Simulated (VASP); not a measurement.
# Ga3Cl (Pm-3m) in VASP: notebook, part 2 of 3

VASP 6.6.1.

## Step 3: Relaxation of cell and atoms, PBE

This run uses another cell than the first one, of 23.55 Å³/atom.

INCAR

```
ALGO = Normal
EDIFF = 1E-7
EDIFFG = -0.01
ENCUT = 500
GGA = PE
GGA_COMPAT = F
IBRION = 2
ISIF = 3
ISMEAR = -1
LASPH = T
LCHARG = F
LREAL = F
LWAVE = F
NELM = 120
NELMIN = 4
NSW = 60
PREC = Accurate
SIGMA = 0.1
```

KPOINTS

```
k-points
0
Gamma
  5 5 5
```

POSCAR

```
Ga3Cl
1.0
    4.5500000000      0.0000000000      0.0000000000
    0.0000000000      4.5500000000      0.0000000000
    0.0000000000      0.0000000000      4.5500000000
Cl Ga
1 3
Direct
    0.0000000000      0.0000000000      0.0000000000
    0.0000000000      0.5000000000      0.5000000000
    0.5000000000      0.0000000000      0.5000000000
    0.5000000000      0.5000000000      0.0000000000
```

Potentials or basis: VASP PAW PBE potentials, release 64 (Cl, Ga_d).

Started as:

```bash
cat potpaw_PBE.64/Cl/POTCAR potpaw_PBE.64/Ga_d/POTCAR > POTCAR
mpirun -np 1 vasp_std > vasp.out
```

OUTCAR:

```text
EDIFF = 1E-7
   EDIFFG = -0.01
   ENCUT = 500
   GGA = PE
   IBRION = 2
   ISIF = 3
   ISMEAR = -1
   LASPH = T
   LREAL = F
   NELM = 120
   NELMIN = 4
   NSW = 60
   PREC = Accurate

 ion  position               nearest neighbor table
   1  0.000  0.000  0.000-
   2  0.000  0.500  0.500-
   3  0.500  0.000  0.500-
   4  0.500  0.500  0.000-

  LATTYP: Found a simple cubic cell.
 ALAT       =     4.5500000000

  Lattice vectors:

 A1 = (   4.5500000000,   0.0000000000,   0.0000000000)
 A2 = (   0.0000000000,   4.5500000000,   0.0000000000)
 A3 = (   0.0000000000,   0.0000000000,   4.5500000000)

Analysis of symmetry for initial positions (statically):
=====================================================================
 Subroutine PRICEL returns:
 Original cell was already a primitive cell.

 Routine SETGRP: Setting up the symmetry group for a
 simple cubic supercell.

 Subroutine GETGRP returns: Found 48 space group operations
 (whereof 48 operations were pure point group operations)
 out of a pool of 48 trial point group operations.

The static configuration has the point symmetry O_h .

Analysis of symmetry for dynamics (positions and initial velocities):
=====================================================================
 Subroutine PRICEL returns:
 Original cell was already a primitive cell.

 Routine SETGRP: Setting up the symmetry group for a
 simple cubic supercell.

 Subroutine GETGRP returns: Found 48 space group operations
 (whereof 48 operations were pure point group operations)
 out of a pool of 48 trial point group operations.

The dynamic configuration has the point symmetry O_h .

 Subroutine INISYM returns: Found 48 space group operations
 (whereof 48 operations are pure point group operations),
 and found     1 'primitive' translations

----------------------------------------------------------------------------------------

                                     Primitive cell

  volume of cell :      94.1964

  direct lattice vectors                    reciprocal lattice vectors
     4.550000000  0.000000000  0.000000000     0.219780220  0.000000000  0.000000000
     0.000000000  4.550000000  0.000000000     0.000000000  0.219780220  0.000000000
     0.000000000  0.000000000  4.550000000     0.000000000  0.000000000  0.219780220

  length of vectors
     4.550000000  4.550000000  4.550000000     0.219780220  0.219780220  0.219780220

  position of ions in fractional coordinates (direct lattice)
     0.000000000  0.000000000  0.000000000
     0.000000000  0.500000000  0.500000000
     0.500000000  0.000000000  0.500000000
     0.500000000  0.500000000  0.000000000

  ion indices of the primitive-cell ions
   primitive index   ion index
                 1           1
                 2           2
                 3           3
                 4           4

----------------------------------------------------------------------------------------

 KPOINTS: k-points

Automatic generation of k-mesh.
 Grid dimensions read from file:
 generate k-points for:    5    5    5

 Generating k-lattice:

  Cartesian coordinates                     Fractional coordinates (reciprocal lattice)
     0.043956044  0.000000000  0.000000000     0.200000000  0.000000000  0.000000000
     0.000000000  0.043956044  0.000000000     0.000000000  0.200000000  0.000000000
     0.000000000  0.000000000  0.043956044     0.000000000  0.000000000  0.200000000

  Length of vectors
     0.043956044  0.043956044  0.043956044

  Shift w.r.t. Gamma in fractional coordinates (k-lattice)
     0.000000000  0.000000000  0.000000000

 Subroutine IBZKPT returns following result:
 ===========================================

 Found     10 irreducible k-points:

 Following reciprocal coordinates:
            Coordinates               Weight
  0.000000  0.000000  0.000000      1.000000
  0.200000  0.000000  0.000000      6.000000
  0.400000  0.000000  0.000000      6.000000
  0.200000  0.200000  0.000000     12.000000
  0.400000  0.200000  0.000000     24.000000
  0.400000  0.400000  0.000000     12.000000
  0.200000  0.200000  0.200000      8.000000
  0.400000  0.200000  0.200000     24.000000
  0.400000  0.400000  0.200000     24.000000
  0.400000  0.400000  0.400000      8.000000
   k-points           NKPTS =     10   k-points in BZ     NKDIM =     10   number of bands    NBANDS=     27
   number of dos      NEDOS =    301   number of ions     NIONS =      4
   total plane-waves  NPLWV =  46656
   dimension x,y,z NGX =    36 NGY =   36 NGZ =   36
   dimension x,y,z NGXF=    72 NGYF=   72 NGZF=   72
   ions per type =               1   3
   NGX,Y,Z   is equivalent  to a cutoff of  13.15, 13.15, 13.15 a.u.
   NGXF,Y,Z  is equivalent  to a cutoff of  26.31, 26.31, 26.31 a.u.
 SYSTEM =  unknown system
   PREC   = accura    normal or accurate (medium, high low for compatibility)
   ISTART =      0    job   : 0-new  1-cont  2-samecut
   ICHARG =      2    charge: 1-file 2-atom 10-const
   ISPIN  =      1    spin polarized calculation?
   LNONCOLLINEAR =      F non collinear calculations
   LSORBIT =      F    spin-orbit coupling
   LASPH  =      T    aspherical Exc in radial PAW
   ENCUT  =  500.0 eV  36.75 Ry    6.06 a.u.   8.30  8.30  8.30*2*pi/ulx,y,z
   NELM   =    120;   NELMIN=  4; NELMDL= -5     # of ELM steps
   EDIFF  = 0.1E-06   stopping-criterion for ELM
   LREAL  =      F    real-space projection
   EDIFFG = -.1E-01   stopping-criterion for IOM
   NSW    =     60    number of steps for IOM
   IBRION =      2    ionic relax: 0-MD 1-quasi-New 2-CG
   NFREE  =      1    steps in history (QN), initial steepest desc. (CG)
   ISIF   =      3    stress and relaxation
   ISYM   =      2    0-nonsym 1-usesym 2-fastsym
   POTIM  = 0.5000    time-step for ionic-motion
   TEBEG  =    0.0;   TEEND  =   0.0 temperature during run
   PSTRESS=    0.0 pullay stress
   NELECT =      46.0000    total number of electrons
   NUPDOWN=      -1.0000    fix difference up-down
   EMIN   =  10.00;   EMAX   =-10.00  energy-range for DOS
   EFERMI =   0.00;   METHOD = LEGACY
   ISMEAR =    -1;   SIGMA  =   0.10  broadening in eV -4-tet -1-fermi 0-gaus
   EFERMI_NEDOS =   21; number of points for ismear=-14 and -15
   IALGO  =     38    algorithm
   IMIX   =      4    mixing-type and parameters
     AMIX     =   0.40;   BMIX     =  1.00
     AMIX_MAG =   1.60;   BMIX_MAG =  1.00
  volume/ion in A,a.u.               =      23.55       158.92
  Fermi-wavevector in a.u.,A,eV,Ry     =   1.289187  2.436211 22.612939  1.662004
  Thomas-Fermi vector in A             =   2.421095
   LORBIT       =      0    0 simple, 1 ext, 2 COOP (PROOUT), +10 PAW based schemes
   GGA     = PE    functional components
   LHFCALC =     F    Hartree Fock is set to
   AEXX    =    0.0000 exact exchange contribution
   IVDW    =     0    specifies the selected vdW correction
   LEPSILON=     F    determine dielectric tensor
   LRPA    =     F    only Hartree local field effects (RPA)
 conjugate gradient relaxation of ions
 non-spin polarized calculation
  energy-cutoff  :      500.00
  volume of cell :       94.20
 maximum number of plane-waves:      2408
 NGX is ok and might be reduce to    36

--------------------------------------- Ionic step        1  -------------------------------------------

 number of electron      46.0000063 magnetization

 Free energy of the ion-electron system (eV)
  ---------------------------------------------------
  ext. energy  EPLUGINS =         0.00000000
  ---------------------------------------------------
  free energy    TOTEN  =       -10.74555604 eV

  energy without entropy =      -10.66048018  energy(sigma->0) =      -10.70301811

------------------------ aborting loop because EDIFF is reached ----------------------------------------

  FORCE on cell =-STRESS in cart. coord.  units (eV):
  Direction    XX          YY          ZZ          XY          YZ          ZX
  --------------------------------------------------------------------------------------
  -------------------------------------------------------------------------------------
  Total       -0.8004420     -0.8004420     -0.8004420      0.0000000     -0.0000000      0.0000000
  in kB      -13.6146429    -13.6146429    -13.6146429      0.0000000     -0.0000000      0.0000000
  external PRESSURE =     -13.6146429 kB  Pullay stress =       0.0000000 kB
[... 61 lines left out ...]
  energy  without entropy=      -10.6780618586  energy(sigma->0) =      -10.72013850

--------------------------------------- Ionic step        3  -------------------------------------------

 number of electron      45.9999968 magnetization

 Free energy of the ion-electron system (eV)
  ---------------------------------------------------
  ext. energy  EPLUGINS =         0.00000000
  ---------------------------------------------------
  free energy    TOTEN  =       -10.76573220 eV

  energy without entropy =      -10.68188337  energy(sigma->0) =      -10.72380779

 E-fermi :   4.4622     XC(G=0):  -9.9333

 val. band max:        4.4082085789   @ k =   0.4000   0.4000   0.2000
 cond. band min:       4.5545019081   @ k =   0.4000   0.2000   0.0000
 fundamental gap:      0.1462933292
 Fermi energy:         4.4622236410

 k-point     1 :       0.0000    0.0000    0.0000
  band No.  band energies     occupation
      1     -11.8458      2.00000
      2     -10.7749      2.00000
      3     -10.7749      2.00000
      4     -10.7749      2.00000
      5     -10.7560      2.00000
      6     -10.7560      2.00000
[... 320 lines left out ...]
  FREE ENERGIE OF THE ION-ELECTRON SYSTEM (eV)
  ---------------------------------------------------
  free  energy   TOTEN  =       -10.7657322042 eV

  energy  without entropy=      -10.6818833688  energy(sigma->0) =      -10.72380779

 reached required accuracy - stopping structural energy minimisation
```

CONTCAR:

```text
Ga3Cl
   1.00000000000000
     4.4719326326358901    0.0000000000000000    0.0000000000000000
     0.0000000000000000    4.4719326326358901    0.0000000000000000
     0.0000000000000000   -0.0000000000000000    4.4719326326358901
  Cl              Ga
     1     3
Direct
     0.0000000000000000    0.0000000000000000    0.0000000000000000
     0.0000000000000000    0.5000000000000000    0.5000000000000000
     0.5000000000000000    0.0000000000000000    0.5000000000000000
     0.5000000000000000    0.5000000000000000    0.0000000000000000

  0.00000000E+00  0.00000000E+00  0.00000000E+00
  0.00000000E+00  0.00000000E+00  0.00000000E+00
  0.00000000E+00  0.00000000E+00  0.00000000E+00
  0.00000000E+00  0.00000000E+00  0.00000000E+00
```

It took 86 s on 1 thread of Intel Xeon (Emerald Rapids), shared host; peak memory 0.21 GiB.

Results:

```
Free energy                           : -10.7657 eV
Relaxed volume                        : 22.36 Å³/atom
Relaxed cell                          : a = 4.472 Å, b = 4.472 Å, c = 4.472 Å, α = 90.00°, β = 90.00°, γ = 90.00°
Space group after relaxing (to 0.1 Å) : Pm-3m (No. 221)
Energy gained by relaxing             : 5.0 meV/atom
Ionic steps                           : 3
Pressure after relaxing               : 0.1 GPa
Band gap on the k mesh                : zero (bands 23 and 24 overlap by 0.43 eV)
```

Step by step:
| step | energy change (eV) | largest force (eV/Å) | pressure (GPa) | volume (Å³) |
| --- | --- | --- | --- | --- |
| 1 | 0.0000 | 0.0000 | -1.36 | 94.20 |
| 2 | -0.0167 | 0.0000 | -0.61 | 91.49 |
| 3 | -0.0202 | 0.0000 | 0.06 | 89.43 |

Final structure:
```yaml
crystal:
  lattice:
    - [4.47193, 0.00000, 0.00000]
    - [0.00000, 4.47193, 0.00000]
    - [0.00000, 0.00000, 4.47193]
  atoms:
    - { symbol: Cl, position: [0.00000, 0.00000, 0.00000] }
    - { symbol: Ga, position: [0.00000, 0.50000, 0.50000] }
    - { symbol: Ga, position: [0.50000, 0.00000, 0.50000] }
    - { symbol: Ga, position: [0.50000, 0.50000, 0.00000] }
```

(Part 2 of 3 ends here.)

The gap in the log of VASP goes by the Fermi energy; the results here count the filled bands.